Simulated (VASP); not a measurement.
Here is a VASP 6.6.1 calculation.

File INCAR:

```
SYSTEM = In5GaAs6
PREC = Accurate
ENCUT = 520
EDIFF = 1E-7
ISMEAR = 0
SIGMA = 0.1
LREAL = .False.
LASPH = .True.
NELM = 100
ALGO = Normal
ISIF = 2
LWAVE = .False.
LCHARG = .False.
GGA = PE
NBANDS = 66
```

Contents of KPOINTS:

```
Automatic mesh
0
Gamma
  4 4 1
  0 0 0
```

The input POSCAR:

```
In5GaAs6
1.0
    4.3595041723      0.0000000000      0.0000000000
    0.0000000000      4.3595041723      0.0000000000
    0.0000000000      0.0000000000     18.1624012708
In Ga As
5 1 6
Direct
    0.0000000000      0.0000000000      0.6592552793
    0.5000000000      0.5000000000      0.8295896760
    0.0000000000      0.0000000000      0.0000000000
    0.5000000000      0.5000000000      0.1704103240
    0.0000000000      0.0000000000      0.3407447207
    0.5000000000      0.5000000000      0.5000000000
    0.5000000000      0.0000000000      0.9147841910
    0.0000000000      0.5000000000      0.0852158090
    0.5000000000      0.0000000000      0.2556068928
    0.0000000000      0.5000000000      0.4264400036
    0.5000000000      0.0000000000      0.5735599964
    0.0000000000      0.5000000000      0.7443931072
```

Potentials or basis: VASP PAW PBE potentials, release 64 (In_d, Ga_d, As).

Launch:

```bash
$ cat potpaw_PBE.64/In_d/POTCAR potpaw_PBE.64/Ga_d/POTCAR potpaw_PBE.64/As/POTCAR > POTCAR
$ mpirun -np 1 vasp_std > vasp.out
```

Q: What does it give for the pressure?

A: 0.0 GPa.

Q: What does it give for the band gap on the k mesh?

A: 0.02 eV.

Q: Estimate the largest force.

A: 0.025 eV/Å.

Forces in eV/Å, atoms in the order of the input:
```
In   0.000  0.000 -0.008
In   0.000  0.000 -0.001
In   0.000  0.000  0.000
In   0.000  0.000  0.001
In   0.000  0.000  0.008
Ga   0.000  0.000  0.000
As   0.000  0.000  0.001
As   0.000  0.000 -0.001
As   0.000  0.000 -0.001
As   0.000  0.000  0.025
As   0.000  0.000 -0.025
As   0.000  0.000  0.001
```

Caveat: the smearing spreads over this small gap; semilocal functionals underestimate gaps, and a narrow one can read as zero; spin-orbit coupling is left out, which moves the levels of the heavy elements.

Timing: the PBE single point behind this (12 atoms in its input) took 6.1 min of wall time on one MPI rank of Intel Xeon 8259CL. The host was shared with other jobs.
